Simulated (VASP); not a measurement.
# HfO2 (P1) in VASP: single point with r2SCAN

Aim: the single point of HfO2 with r2SCAN.

Everything below comes from runs of VASP 6.6.1. Logs are shortened: lines on timing, memory, paths and dates and some standing lists are left out, and cuts for length are marked.

## (1) The cell of the first run

The typed cell holds 3 atoms: a = 3.617 Å, b = 3.617 Å, c = 3.617 Å, α = 60.00°, β = 60.00°, γ = 60.00°.

## (2) Single point, r2SCAN (atom 2 (O) moved by (-0.450, -0.225) A along y and z)

Input file POSCAR:

```
HfO2
1.0
    0.0000000000      2.5575000000      2.5575000000
    2.5575000000      0.0000000000      2.5575000000
    2.5575000000      2.5575000000      0.0000000000
Hf O
1 2
Direct
    0.0000000000      0.0000000000      0.0000000000
    0.1180351906      0.2939882698      0.2060117302
    0.7500000000      0.7500000000      0.7500000000
```

Input file INCAR.step1:

```
SYSTEM = HfO2
PREC = Accurate
ENCUT = 520
ISMEAR = 0
SIGMA = 0.05
LREAL = .FALSE.
LASPH = .TRUE.
NELM = 100
NBANDS = 18
GGA = PE
ALGO = Normal
EDIFF = 1E-4
LWAVE = .TRUE.
LCHARG = .FALSE.
```

Input file INCAR.step2:

```
SYSTEM = HfO2
PREC = Accurate
ENCUT = 520
EDIFF = 1E-7
ISMEAR = 0
SIGMA = 0.05
LREAL = .FALSE.
LASPH = .TRUE.
NELM = 100
ALGO = Normal
ISIF = 2
LWAVE = .FALSE.
LCHARG = .TRUE.
METAGGA = R2SCAN
LMIXTAU = .TRUE.
LELF = .TRUE.
LVHAR = .TRUE.
NBANDS = 18
ISTART = 1
```

Input file KPOINTS:

```
regular mesh
0
G
  8 8 8
  0 0 0
```

Potentials or basis: VASP PAW PBE potentials, release 64 (Hf_pv, O).

Started as:

```bash
$ cat potpaw_PBE.64/Hf_pv/POTCAR potpaw_PBE.64/O/POTCAR > POTCAR
$ cp INCAR.step1 INCAR
$ mpirun -np 1 vasp_std > vasp.out
$ cp INCAR.step2 INCAR
$ mpirun -np 1 vasp_std > vasp.out
```

OUTCAR:

```text
SYSTEM = HfO2
   PREC = Accurate
   ENCUT = 520
   EDIFF = 1E-7
   ISMEAR = 0
   LREAL = .FALSE.
   LASPH = .TRUE.
   NELM = 100
   ISIF = 2
   METAGGA = R2SCAN
   ISTART = 1

 ion  position               nearest neighbor table
   1  0.000  0.000  0.000-   2 1.85   2 2.14   3 2.21   3 2.21   3 2.21   3 2.21   2 2.39   2 2.62

   2  0.118  0.294  0.206-   1 1.85   1 2.14   1 2.39   1 2.62
   3  0.750  0.750  0.750-   1 2.21   1 2.21   1 2.21   1 2.21

  LATTYP: Found a face centered cubic cell.
 ALAT       =     5.1150000000

  Lattice vectors:

 A1 = (   0.0000000000,   2.5575000000,   2.5575000000)
 A2 = (   2.5575000000,   0.0000000000,   2.5575000000)
 A3 = (   2.5575000000,   2.5575000000,   0.0000000000)

Analysis of symmetry for initial positions (statically):
=====================================================================
 Subroutine PRICEL returns:
 Original cell was already a primitive cell.

 Routine SETGRP: Setting up the symmetry group for a
 face centered cubic supercell.

 Subroutine GETGRP returns: Found  1 space group operations
 (whereof  1 operations were pure point group operations)
 out of a pool of 48 trial point group operations.

The static configuration has the point symmetry C_1 .

Analysis of symmetry for dynamics (positions and initial velocities):
=====================================================================
 Subroutine PRICEL returns:
 Original cell was already a primitive cell.

 Routine SETGRP: Setting up the symmetry group for a
 face centered cubic supercell.

 Subroutine GETGRP returns: Found  1 space group operations
 (whereof  1 operations were pure point group operations)
 out of a pool of 48 trial point group operations.

The dynamic configuration has the point symmetry C_1 .

 Subroutine INISYM returns: Found  1 space group operations
 (whereof  1 operations are pure point group operations),
 and found     1 'primitive' translations

----------------------------------------------------------------------------------------

                                     Primitive cell

  volume of cell :      33.4562

  direct lattice vectors                    reciprocal lattice vectors
     0.000000000  2.557500000  2.557500000    -0.195503421  0.195503421  0.195503421
     2.557500000  0.000000000  2.557500000     0.195503421 -0.195503421  0.195503421
     2.557500000  2.557500000  0.000000000     0.195503421  0.195503421 -0.195503421

  length of vectors
     3.616851186  3.616851186  3.616851186     0.338621859  0.338621859  0.338621859

  position of ions in fractional coordinates (direct lattice)
     0.000000000  0.000000000  0.000000000
     0.118035191  0.293988270  0.206011730
     0.750000000  0.750000000  0.750000000

  ion indices of the primitive-cell ions
   primitive index   ion index
                 1           1
                 2           2
                 3           3

----------------------------------------------------------------------------------------

 KPOINTS: regular mesh

Automatic generation of k-mesh.
 Grid dimensions read from file:
 generate k-points for:    8    8    8

 Generating k-lattice:

  Cartesian coordinates                     Fractional coordinates (reciprocal lattice)
    -0.024437928  0.024437928  0.024437928     0.125000000  0.000000000  0.000000000
     0.024437928 -0.024437928  0.024437928     0.000000000  0.125000000  0.000000000
     0.024437928  0.024437928 -0.024437928     0.000000000  0.000000000  0.125000000

  Length of vectors
     0.042327732  0.042327732  0.042327732

  Shift w.r.t. Gamma in fractional coordinates (k-lattice)
     0.000000000  0.000000000  0.000000000

 Subroutine IBZKPT returns following result:
 ===========================================

 Found    260 irreducible k-points:

 Following reciprocal coordinates:
            Coordinates               Weight
  0.000000  0.000000  0.000000      1.000000
  0.125000  0.000000  0.000000      2.000000
  0.000000  0.125000  0.000000      2.000000
  0.000000  0.000000  0.125000      2.000000
  0.125000  0.125000  0.125000      2.000000
  0.250000  0.000000  0.000000      2.000000
[... 16 lines left out ...]
  0.125000  0.000000  0.250000      2.000000
  0.125000  0.125000 -0.125000      2.000000
 [... further k-points ...]
   k-points           NKPTS =    260   k-points in BZ     NKDIM =    260   number of bands    NBANDS=     18
   number of dos      NEDOS =    301   number of ions     NIONS =      3
   total plane-waves  NPLWV =  21952
   dimension x,y,z NGX =    28 NGY =   28 NGZ =   28
   dimension x,y,z NGXF=    56 NGYF=   56 NGZF=   56
   ions per type =               1   2
   NGX,Y,Z   is equivalent  to a cutoff of  12.87, 12.87, 12.87 a.u.
   NGXF,Y,Z  is equivalent  to a cutoff of  25.74, 25.74, 25.74 a.u.
 SYSTEM =  HfO2
   PREC   = accura    normal or accurate (medium, high low for compatibility)
   ISTART =      1    job   : 0-new  1-cont  2-samecut
   ICHARG =      0    charge: 1-file 2-atom 10-const
   ISPIN  =      1    spin polarized calculation?
   LNONCOLLINEAR =      F non collinear calculations
   LSORBIT =      F    spin-orbit coupling
   LASPH  =      T    aspherical Exc in radial PAW
   ENCUT  =  520.0 eV  38.22 Ry    6.18 a.u.   6.72  6.72  6.72*2*pi/ulx,y,z
   NELM   =    100;   NELMIN=  2; NELMDL=  0     # of ELM steps
   EDIFF  = 0.1E-06   stopping-criterion for ELM
   LREAL  =      F    real-space projection
   EDIFFG = 0.1E-05   stopping-criterion for IOM
   NSW    =      0    number of steps for IOM
   IBRION =     -1    ionic relax: 0-MD 1-quasi-New 2-CG
   NFREE  =      0    steps in history (QN), initial steepest desc. (CG)
   ISIF   =      2    stress and relaxation
   ISYM   =      2    0-nonsym 1-usesym 2-fastsym
   POTIM  = 0.5000    time-step for ionic-motion
   TEBEG  =    0.0;   TEEND  =   0.0 temperature during run
   PSTRESS=    0.0 pullay stress
   NELECT =      22.0000    total number of electrons
   NUPDOWN=      -1.0000    fix difference up-down
   EMIN   =  10.00;   EMAX   =-10.00  energy-range for DOS
   EFERMI =   0.00;   METHOD = LEGACY
   ISMEAR =     0;   SIGMA  =   0.05  broadening in eV -4-tet -1-fermi 0-gaus
   EFERMI_NEDOS =   21; number of points for ismear=-14 and -15
   IALGO  =     38    algorithm
   IMIX   =      4    mixing-type and parameters
     AMIX     =   0.40;   BMIX     =  1.00
     AMIX_MAG =   1.60;   BMIX_MAG =  1.00
  volume/ion in A,a.u.               =      11.15        75.26
  Fermi-wavevector in a.u.,A,eV,Ry     =   1.423607  2.690227 27.574337  2.026657
  Thomas-Fermi vector in A             =   2.544186
   LORBIT       =      0    0 simple, 1 ext, 2 COOP (PROOUT), +10 PAW based schemes
   METAGGA = R2SCAN    functional components
   LHFCALC =     F    Hartree Fock is set to
   AEXX    =    0.0000 exact exchange contribution
   IVDW    =     0    specifies the selected vdW correction
   LEPSILON=     F    determine dielectric tensor
   LRPA    =     F    only Hartree local field effects (RPA)
 non-spin polarized calculation
 Gauss-broadening in eV      SIGMA  =   0.05
  energy-cutoff  :      520.00
  volume of cell :       33.46
 maximum number of plane-waves:       934
   NGX = 13   NGY = 13   NGZ = 13

 number of electron      21.9999999 magnetization

 Free energy of the ion-electron system (eV)
  ---------------------------------------------------
  ext. energy  EPLUGINS =         0.00000000
  ---------------------------------------------------
  free energy    TOTEN  =       -67.02061917 eV

  energy without entropy =      -67.02061917  energy(sigma->0) =      -67.02061917

 E-fermi :   4.2145     XC(G=0): -12.3703

 val. band max:        3.9810520227   @ k =   0.5000   0.0000   0.5000
 cond. band min:       7.8796013104   @ k =   0.5000   0.0000   0.5000
 fundamental gap:      3.8985492878
 Fermi energy:         4.2145251436

 k-point     1 :       0.0000    0.0000    0.0000
  band No.  band energies     occupation
      1     -27.0015      2.00000
      2     -26.9152      2.00000
      3     -26.8373      2.00000
      4     -16.1370      2.00000
      5     -12.9529      2.00000
      6      -1.9715      2.00000
[... 10 lines left out ...]
     17      15.6190      0.00000
     18      16.5973      0.00000

 k-point     2 :       0.1250    0.0000    0.0000
  band No.  band energies     occupation
      1     -27.0275      2.00000
      2     -26.9458      2.00000
      3     -26.8431      2.00000
      4     -16.0194      2.00000
      5     -13.0310      2.00000
      6      -1.9220      2.00000
[... 10 lines left out ...]
     17      15.5845      0.00000
     18      16.5941      0.00000

 k-point     3 :       0.0000    0.1250    0.0000
  band No.  band energies     occupation
      1     -27.0337      2.00000
      2     -26.9367      2.00000
      3     -26.8758      2.00000
      4     -15.8991      2.00000
      5     -13.0940      2.00000
      6      -2.0330      2.00000
[... 10 lines left out ...]
     17      15.7115      0.00000
     18      16.5941      0.00000

 k-point     4 :       0.0000    0.0000    0.1250
  band No.  band energies     occupation
      1     -27.0229      2.00000
      2     -26.9409      2.00000
      3     -26.8627      2.00000
      4     -15.9708      2.00000
      5     -13.0801      2.00000
      6      -1.8410      2.00000
[... 10 lines left out ...]
     17      15.4428      0.00000
     18      16.5920      0.00000

 k-point     5 :       0.1250    0.1250    0.1250
  band No.  band energies     occupation
      1     -27.0845      2.00000
      2     -26.9246      2.00000
      3     -26.8478      2.00000
      4     -15.8599      2.00000
      5     -13.1132      2.00000
      6      -1.8793      2.00000
[... 10 lines left out ...]
     17      15.3965      0.00000
     18      16.5940      0.00000

 k-point     6 :       0.2500    0.0000    0.0000
  band No.  band energies     occupation
      1     -27.1230      2.00000
      2     -26.9840      2.00000
      3     -26.8568      2.00000
      4     -15.7621      2.00000
      5     -13.1686      2.00000
      6      -1.8274      2.00000
[... 10 lines left out ...]
     17      15.5039      0.00000
     18      16.5877      0.00000

 k-point     7 :       0.0000    0.2500    0.0000
  band No.  band energies     occupation
      1     -27.1660      2.00000
      2     -26.9859      2.00000
      3     -26.9088      2.00000
      4     -15.3067      2.00000
      5     -13.4127      2.00000
      6      -1.6809      2.00000
[... 10 lines left out ...]
     17      14.9913      0.00000
     18      16.5792      0.00000

 k-point     8 :       0.0000    0.0000    0.2500
  band No.  band energies     occupation
      1     -27.1157      2.00000
      2     -26.9889      2.00000
      3     -26.8923      2.00000
      4     -15.5840      2.00000
      5     -13.3370      2.00000
      6      -1.5121      2.00000
[... 10 lines left out ...]
     17      15.0672      0.00000
     18      16.5823      0.00000
[... 229 lines left out ...]
     17      15.6049      0.00000
     18      16.5946      0.00000

 k-point    20 :       0.1250    0.0000    0.1250
  band No.  band energies     occupation
      1     -27.0485      2.00000
      2     -26.9321      2.00000
      3     -26.8701      2.00000
      4     -15.9040      2.00000
      5     -13.1459      2.00000
      6      -1.7385      2.00000
[... 10 lines left out ...]
     17      15.2856      0.00000
     18      16.5901      0.00000

 k-point    21 :       0.2500    0.1250    0.0000
  band No.  band energies     occupation
      1     -27.1273      2.00000
      2     -26.9820      2.00000
      3     -26.8783      2.00000
      4     -15.6302      2.00000
      5     -13.2382      2.00000
      6      -1.9217      2.00000
[... 10 lines left out ...]
     17      15.4407      0.00000
     18      16.5881      0.00000

 k-point    22 :       0.0000    0.2500    0.1250
  band No.  band energies     occupation
      1     -27.1767      2.00000
      2     -26.9891      2.00000
      3     -26.8903      2.00000
      4     -15.3409      2.00000
      5     -13.3394      2.00000
      6      -1.7531      2.00000
[... 10 lines left out ...]
     17      15.4983      0.00000
     18      16.5872      0.00000

 k-point    23 :       0.1250    0.0000    0.2500
  band No.  band energies     occupation
      1     -27.1224      2.00000
      2     -26.9584      2.00000
      3     -26.9138      2.00000
      4     -15.5461      2.00000
      5     -13.3976      2.00000
      6      -1.3647      2.00000
[... 10 lines left out ...]
     17      15.0464      0.00000
     18      16.5863      0.00000

 k-point    24 :       0.1250    0.1250   -0.1250
  band No.  band energies     occupation
      1     -27.0712      2.00000
      2     -27.0085      2.00000
      3     -26.9173      2.00000
      4     -15.5621      2.00000
      5     -13.3169      2.00000
      6      -1.8515      2.00000
[... 10 lines left out ...]
     17      14.9427      0.00000
     18      16.5852      0.00000

 [... further k-points ...]

------------------------ aborting loop because EDIFF is reached ----------------------------------------

  FORCE on cell =-STRESS in cart. coord.  units (eV):
  Direction    XX          YY          ZZ          XY          YZ          ZX
  --------------------------------------------------------------------------------------
  -------------------------------------------------------------------------------------
  Total        0.7033300      3.8330459      0.9633738      2.0628600      0.5463724      3.5277779
  in kB       33.6816083    183.5598451     46.1347831     98.7878218     26.1650991    168.9409379
  external PRESSURE =      87.7920788 kB  Pullay stress =       0.0000000 kB

 VOLUME and BASIS-vectors are now :
 -----------------------------------------------------------------------------
  energy-cutoff  :      520.00
  volume of cell :       33.46
      direct lattice vectors                 reciprocal lattice vectors
     0.000000000  2.557500000  2.557500000    -0.195503421  0.195503421  0.195503421
     2.557500000  0.000000000  2.557500000     0.195503421 -0.195503421  0.195503421
     2.557500000  2.557500000  0.000000000     0.195503421  0.195503421 -0.195503421

 POSITION                                       TOTAL-FORCE (eV/Angst)
 -----------------------------------------------------------------------------------
      0.00000      0.00000      0.00000        -2.429872     -1.497392     -1.484834
      1.27875      0.82875      1.05375         2.808076      5.791380      3.146551
      3.83625      3.83625      3.83625        -0.378204     -4.293988     -1.661717
 -----------------------------------------------------------------------------------
    total drift:                                0.000661      0.002226      0.001446

  FREE ENERGIE OF THE ION-ELECTRON SYSTEM (eV)
  ---------------------------------------------------
  free  energy   TOTEN  =       -67.0206191650 eV

  energy  without entropy=      -67.0206191650  energy(sigma->0) =      -67.02061917
```

Run time: 8.8 min. Hardware: 1 thread of Intel Xeon Platinum 8488C (Sapphire Rapids), shared host; peak memory 0.29 GiB.

Results:

| Property | Result |
| --- | --- |
| Free energy | -67.0206 eV |
| Pressure | 8.8 GPa |
| Largest force | 7.164 eV/Å |
| Band gap on the k mesh | 3.90 eV |

Forces in eV/Å, atoms in the order of the input:
```
Hf  -2.430 -1.497 -1.485
O    2.808  5.791  3.147
O   -0.378 -4.294 -1.662
```

Levels at points of the mesh, in eV from the valence-band top:
| k point | band 8 | band 9 | band 10 | band 11 | band 12 | band 13 | band 14 | band 15 |
| --- | --- | --- | --- | --- | --- | --- | --- | --- |
| (0.00, 0.00, 0.00) | -4.78 | -1.69 | -0.99 | -0.77 | 4.29 | 4.80 | 5.25 | 9.10 |
| (0.50, 0.00, 0.00) | -3.76 | -2.49 | -1.77 | -0.80 | 4.58 | 5.16 | 6.25 | 10.07 |
| (0.00, 0.50, 0.00) | -3.61 | -2.96 | -2.22 | -1.58 | 4.28 | 5.54 | 7.03 | 8.23 |
| (0.00, 0.00, 0.50) | -3.42 | -2.88 | -2.48 | -0.90 | 4.33 | 5.28 | 6.37 | 8.79 |
| (0.50, 0.50, 0.50) | -3.88 | -2.72 | -2.51 | -2.02 | 4.55 | 5.40 | 6.34 | 7.67 |
| (0.50, 0.50, 0.00) | -3.81 | -2.89 | -0.92 | -0.39 | 4.47 | 5.80 | 6.51 | 7.27 |
| (0.00, 0.50, 0.50) | -3.82 | -2.96 | -0.83 | -0.45 | 4.70 | 5.66 | 6.55 | 7.41 |
| (0.50, 0.00, 0.50) | -3.60 | -2.67 | -1.06 | 0.00 | 3.90 | 5.61 | 6.82 | 6.99 |

Caveat: the cell differs from its parent crystal (atom 2 (O) moved by (-0.450, -0.225) A along y and z); the stress differs along the axes, from 3 to 18 GPa; the PAW data sets were made with another functional, which shifts forces and pressure a little; spin-orbit coupling is left out, which moves the levels of the heavy elements. A k mesh can miss the band edges.
